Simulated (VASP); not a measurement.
# SiGe2 (Fd-3m) in VASP: single point with PBE

Aim: the single point of SiGe2 with PBE.

Everything below comes from runs of VASP 6.6.1. Logs are shortened: lines on timing, memory, paths and dates and some standing lists are left out, and cuts for length are marked.

### 1 The cell of the first run

It takes space group Fd-3m (No. 227, cubic). The conventional cell has a = 7.747 Å, b = 7.747 Å, c = 7.747 Å, α = 90.00°, β = 90.00°, γ = 90.00°. Si (site symmetry -43m) has 12 Ge at 3.21 Å and 4 Si at 3.35 Å within 4.2 Å. Ge (site symmetry -3m) has 6 Ge at 2.74 Å and 6 Si at 3.21 Å within 3.6 Å.

The cell was generated, and may not be a known phase.

### 2 Single point, PBE

File INCAR:

```
PREC     = Accurate       # precision mode
ENCUT    = 500            # plane-wave cutoff, eV
EDIFF    = 1E-6           # SCF threshold, eV
ISMEAR   = 0              # smearing method
SIGMA    = 0.2            # smearing width, eV
LREAL    = False          # projectors in reciprocal space
LASPH    = True           # aspherical terms in the spheres
NELM     = 120            # most SCF steps
ALGO     = Normal         # electronic algorithm
ISIF     = 2              # what is computed and relaxed
LWAVE    = False          # write WAVECAR
LCHARG   = True           # write CHGCAR
GGA      = PE             # functional
LELF     = True           # ELF
LVHAR    = True         
NBANDS   = 41             # bands
GGA_COMPAT= False
```

File KPOINTS:

```
Automatic mesh
0
Gamma
  4 4 4
```

File POSCAR:

```
SiGe2
1.0
    0.0000000000      3.8733012352      3.8733012352
    3.8733012352      0.0000000000      3.8733012352
    3.8733012352      3.8733012352      0.0000000000
Si Ge
2 4
Direct
    0.7500000000      0.7500000000      0.7500000000
    0.5000000000      0.5000000000      0.5000000000
    0.1250000000      0.6250000000      0.1250000000
    0.1250000000      0.1250000000      0.6250000000
    0.6250000000      0.1250000000      0.1250000000
    0.1250000000      0.1250000000      0.1250000000
```

Potentials or basis: VASP PAW PBE potentials, release 64 (Si, Ge_d).

Started as:

```
cat potpaw_PBE.64/Si/POTCAR potpaw_PBE.64/Ge_d/POTCAR > POTCAR
mpirun -np 1 vasp_std > vasp.out
```

OUTCAR:

```text
PREC = Accurate
   ENCUT = 500
   EDIFF = 1E-6
   ISMEAR = 0
   LREAL = False
   LASPH = True
   NELM = 120
   ISIF = 2
   GGA = PE

 ion  position               nearest neighbor table
   1  0.750  0.750  0.750-
   2  0.500  0.500  0.500-
   3  0.125  0.625  0.125-   6 2.74   4 2.74   4 2.74   5 2.74   6 2.74   5 2.74
   4  0.125  0.125  0.625-   6 2.74   3 2.74   5 2.74   6 2.74   3 2.74   5 2.74
   5  0.625  0.125  0.125-   6 2.74   4 2.74   3 2.74   3 2.74   4 2.74   6 2.74
   6  0.125  0.125  0.125-   3 2.74   4 2.74   5 2.74   4 2.74   3 2.74   5 2.74

  LATTYP: Found a face centered cubic cell.
 ALAT       =     7.7466024704

  Lattice vectors:

 A1 = (   0.0000000000,   3.8733012352,   3.8733012352)
 A2 = (   3.8733012352,   0.0000000000,   3.8733012352)
 A3 = (   3.8733012352,   3.8733012352,   0.0000000000)

Analysis of symmetry for initial positions (statically):
=====================================================================
 Subroutine PRICEL returns:
 Original cell was already a primitive cell.

 Routine SETGRP: Setting up the symmetry group for a
 face centered cubic supercell.

 Subroutine GETGRP returns: Found 48 space group operations
 (whereof 24 operations were pure point group operations)
 out of a pool of 48 trial point group operations.

The static configuration has the point symmetry T_d .
 The point group associated with its full space group is O_h .

Analysis of symmetry for dynamics (positions and initial velocities):
=====================================================================
 Subroutine PRICEL returns:
 Original cell was already a primitive cell.

 Routine SETGRP: Setting up the symmetry group for a
 face centered cubic supercell.

 Subroutine GETGRP returns: Found 48 space group operations
 (whereof 24 operations were pure point group operations)
 out of a pool of 48 trial point group operations.

The dynamic configuration has the point symmetry T_d .
 The point group associated with its full space group is O_h .

 Subroutine INISYM returns: Found 48 space group operations
 (whereof 24 operations are pure point group operations),
 and found     1 'primitive' translations

----------------------------------------------------------------------------------------

                                     Primitive cell

  volume of cell :     116.2181

  direct lattice vectors                    reciprocal lattice vectors
     0.000000000  3.873301235  3.873301235    -0.129088849  0.129088849  0.129088849
     3.873301235  0.000000000  3.873301235     0.129088849 -0.129088849  0.129088849
     3.873301235  3.873301235  0.000000000     0.129088849  0.129088849 -0.129088849

  length of vectors
     5.477675138  5.477675138  5.477675138     0.223588446  0.223588446  0.223588446

  position of ions in fractional coordinates (direct lattice)
     0.750000000  0.750000000  0.750000000
     0.500000000  0.500000000  0.500000000
     0.125000000  0.625000000  0.125000000
     0.125000000  0.125000000  0.625000000
     0.625000000  0.125000000  0.125000000
     0.125000000  0.125000000  0.125000000

  ion indices of the primitive-cell ions
   primitive index   ion index
                 1           1
                 2           2
                 3           3
                 4           4
                 5           5
                 6           6

----------------------------------------------------------------------------------------

 KPOINTS: Automatic mesh

Automatic generation of k-mesh.
 Grid dimensions read from file:
 generate k-points for:    4    4    4

 Generating k-lattice:

  Cartesian coordinates                     Fractional coordinates (reciprocal lattice)
    -0.032272212  0.032272212  0.032272212     0.250000000  0.000000000  0.000000000
     0.032272212 -0.032272212  0.032272212     0.000000000  0.250000000  0.000000000
     0.032272212  0.032272212 -0.032272212     0.000000000  0.000000000  0.250000000

  Length of vectors
     0.055897111  0.055897111  0.055897111

  Shift w.r.t. Gamma in fractional coordinates (k-lattice)
     0.000000000  0.000000000  0.000000000

 Subroutine IBZKPT returns following result:
 ===========================================

 Found      8 irreducible k-points:

 Following reciprocal coordinates:
            Coordinates               Weight
  0.000000  0.000000  0.000000      1.000000
  0.250000  0.000000  0.000000      8.000000
  0.500000  0.000000  0.000000      4.000000
  0.250000  0.250000  0.000000      6.000000
  0.500000  0.250000  0.000000     24.000000
 -0.250000  0.250000  0.000000     12.000000
  0.500000  0.500000  0.000000      3.000000
 -0.250000  0.500000  0.250000      6.000000
   k-points           NKPTS =      8   k-points in BZ     NKDIM =      8   number of bands    NBANDS=     41
   number of dos      NEDOS =    301   number of ions     NIONS =      6
   total plane-waves  NPLWV =  64000
   dimension x,y,z NGX =    40 NGY =   40 NGZ =   40
   dimension x,y,z NGXF=    80 NGYF=   80 NGZF=   80
   ions per type =               2   4
   NGX,Y,Z   is equivalent  to a cutoff of  12.14, 12.14, 12.14 a.u.
   NGXF,Y,Z  is equivalent  to a cutoff of  24.28, 24.28, 24.28 a.u.
 SYSTEM =  unknown system
   PREC   = accura    normal or accurate (medium, high low for compatibility)
   ISTART =      0    job   : 0-new  1-cont  2-samecut
   ICHARG =      2    charge: 1-file 2-atom 10-const
   ISPIN  =      1    spin polarized calculation?
   LNONCOLLINEAR =      F non collinear calculations
   LSORBIT =      F    spin-orbit coupling
   LASPH  =      T    aspherical Exc in radial PAW
   ENCUT  =  500.0 eV  36.75 Ry    6.06 a.u.   9.99  9.99  9.99*2*pi/ulx,y,z
   NELM   =    120;   NELMIN=  2; NELMDL= -5     # of ELM steps
   EDIFF  = 0.1E-05   stopping-criterion for ELM
   LREAL  =      F    real-space projection
[... 7 lines left out ...]
   TEBEG  =    0.0;   TEEND  =   0.0 temperature during run
   PSTRESS=    0.0 pullay stress
   NELECT =      64.0000    total number of electrons
   NUPDOWN=      -1.0000    fix difference up-down
   EMIN   =  10.00;   EMAX   =-10.00  energy-range for DOS
   EFERMI =   0.00;   METHOD = LEGACY
   ISMEAR =     0;   SIGMA  =   0.20  broadening in eV -4-tet -1-fermi 0-gaus
   EFERMI_NEDOS =   21; number of points for ismear=-14 and -15
   IALGO  =     38    algorithm
   IMIX   =      4    mixing-type and parameters
     AMIX     =   0.40;   BMIX     =  1.00
     AMIX_MAG =   1.60;   BMIX_MAG =  1.00
  volume/ion in A,a.u.               =      19.37       130.71
  Fermi-wavevector in a.u.,A,eV,Ry     =   1.341869  2.535765 24.498830  1.800613
  Thomas-Fermi vector in A             =   2.470069
   LORBIT       =      0    0 simple, 1 ext, 2 COOP (PROOUT), +10 PAW based schemes
   GGA     = PE    functional components
   LHFCALC =     F    Hartree Fock is set to
   AEXX    =    0.0000 exact exchange contribution
   IVDW    =     0    specifies the selected vdW correction
   LEPSILON=     F    determine dielectric tensor
   LRPA    =     F    only Hartree local field effects (RPA)
 non-spin polarized calculation
 Gauss-broadening in eV      SIGMA  =   0.20
  energy-cutoff  :      500.00
  volume of cell :      116.22
 maximum number of plane-waves:      2996
   NGX = 19   NGY = 19   NGZ = 19

 number of electron      63.9999940 magnetization

 Free energy of the ion-electron system (eV)
  ---------------------------------------------------
  ext. energy  EPLUGINS =         0.00000000
  ---------------------------------------------------
  free energy    TOTEN  =       -24.66047485 eV

  energy without entropy =      -24.57180313  energy(sigma->0) =      -24.61613899

 E-fermi :   6.6230     XC(G=0): -10.7695

 val. band max:        6.6181756083   @ k =   0.5000   0.2500   0.0000
 cond. band min:       6.8168242228   @ k =  -0.2500   0.5000   0.2500
 fundamental gap:      0.1986486145
 Fermi energy:         6.6230302528

 k-point     1 :       0.0000    0.0000    0.0000
  band No.  band energies     occupation
      1     -18.3461      2.00000
      2     -18.2832      2.00000
      3     -18.2832      2.00000
      4     -18.2832      2.00000
      5     -18.2813      2.00000
      6     -18.2813      2.00000
[... 33 lines left out ...]
     40      13.1665      0.00000
     41      13.1665      0.00000

 k-point     2 :       0.2500    0.0000    0.0000
  band No.  band energies     occupation
      1     -18.3262      2.00000
      2     -18.2797      2.00000
      3     -18.2797      2.00000
      4     -18.2740      2.00000
      5     -18.2524      2.00000
      6     -18.2524      2.00000
[... 33 lines left out ...]
     40      11.8750      0.00000
     41      13.3225      0.00000

 k-point     3 :       0.5000    0.0000    0.0000
  band No.  band energies     occupation
      1     -18.3101      2.00000
      2     -18.2773      2.00000
      3     -18.2773      2.00000
      4     -18.2414      2.00000
      5     -18.1918      2.00000
      6     -18.1890      2.00000
[... 33 lines left out ...]
     40      11.3478      0.00000
     41      11.3478      0.00000

 k-point     4 :       0.2500    0.2500    0.0000
  band No.  band energies     occupation
      1     -18.3167      2.00000
      2     -18.2800      2.00000
      3     -18.2735      2.00000
      4     -18.2567      2.00000
      5     -18.2567      2.00000
      6     -18.2493      2.00000
[... 33 lines left out ...]
     40      12.3551      0.00000
     41      12.3553      0.00000

 k-point     5 :       0.5000    0.2500    0.0000
  band No.  band energies     occupation
      1     -18.2921      2.00000
      2     -18.2681      2.00000
      3     -18.2606      2.00000
      4     -18.2499      2.00000
      5     -18.2150      2.00000
      6     -18.1952      2.00000
[... 33 lines left out ...]
     40      10.5576      0.00000
     41      10.8340      0.00000

 k-point     6 :      -0.2500    0.2500    0.0000
  band No.  band energies     occupation
      1     -18.3007      2.00000
      2     -18.2698      2.00000
      3     -18.2678      2.00000
      4     -18.2556      2.00000
      5     -18.2397      2.00000
      6     -18.2043      2.00000
[... 33 lines left out ...]
     40      10.4122      0.00000
     41      11.2348      0.00000

 k-point     7 :       0.5000    0.5000    0.0000
  band No.  band energies     occupation
      1     -18.2821      2.00000
      2     -18.2821      2.00000
      3     -18.2218      2.00000
      4     -18.2218      2.00000
      5     -18.2137      2.00000
      6     -18.2137      2.00000
[... 33 lines left out ...]
     40       8.8971      0.00000
     41       9.9649      0.00000

 k-point     8 :      -0.2500    0.5000    0.2500
  band No.  band energies     occupation
      1     -18.2620      2.00000
      2     -18.2620      2.00000
      3     -18.2566      2.00000
      4     -18.2566      2.00000
      5     -18.2006      2.00000
      6     -18.2006      2.00000
[... 33 lines left out ...]
     40      10.6529      0.00000
     41      11.0452      0.00000

------------------------ aborting loop because EDIFF is reached ----------------------------------------

  FORCE on cell =-STRESS in cart. coord.  units (eV):
  Direction    XX          YY          ZZ          XY          YZ          ZX
  --------------------------------------------------------------------------------------
  -------------------------------------------------------------------------------------
  Total       -0.0440952     -0.0440952     -0.0440952     -0.0000000      0.0000000      0.0000000
  in kB       -0.6078937     -0.6078937     -0.6078937     -0.0000000      0.0000000      0.0000000
  external PRESSURE =      -0.6078937 kB  Pullay stress =       0.0000000 kB

 VOLUME and BASIS-vectors are now :
 -----------------------------------------------------------------------------
  energy-cutoff  :      500.00
  volume of cell :      116.22
      direct lattice vectors                 reciprocal lattice vectors
     0.000000000  3.873301235  3.873301235    -0.129088849  0.129088849  0.129088849
     3.873301235  0.000000000  3.873301235     0.129088849 -0.129088849  0.129088849
     3.873301235  3.873301235  0.000000000     0.129088849  0.129088849 -0.129088849

 POSITION                                       TOTAL-FORCE (eV/Angst)
 -----------------------------------------------------------------------------------
      5.80995      5.80995      5.80995        -0.000000      0.000000     -0.000000
      3.87330      3.87330      3.87330         0.000000     -0.000000     -0.000000
      2.90498      0.96833      2.90498        -0.000000      0.000000     -0.000000
      2.90498      2.90498      0.96833        -0.000000     -0.000000     -0.000000
      0.96833      2.90498      2.90498        -0.000000      0.000000      0.000000
      0.96833      0.96833      0.96833        -0.000000     -0.000000      0.000000
 -----------------------------------------------------------------------------------
    total drift:                                0.000000     -0.000000      0.000000

  FREE ENERGIE OF THE ION-ELECTRON SYSTEM (eV)
  ---------------------------------------------------
  free  energy   TOTEN  =       -24.6604748472 eV

  energy  without entropy=      -24.5718031313  energy(sigma->0) =      -24.61613899
```

Wall time 46 s (1 thread of Intel Xeon 8481C, shared host); peak memory 0.23 GiB.

Results:

| Item | Value |
| --- | --- |
| Free energy | -24.6605 eV |
| Pressure | -0.1 GPa |
| Band gap on the k mesh | zero (bands 32 and 33 overlap by 1.76 eV) |

The gap in the log of VASP goes by the Fermi energy; the results here count the filled bands.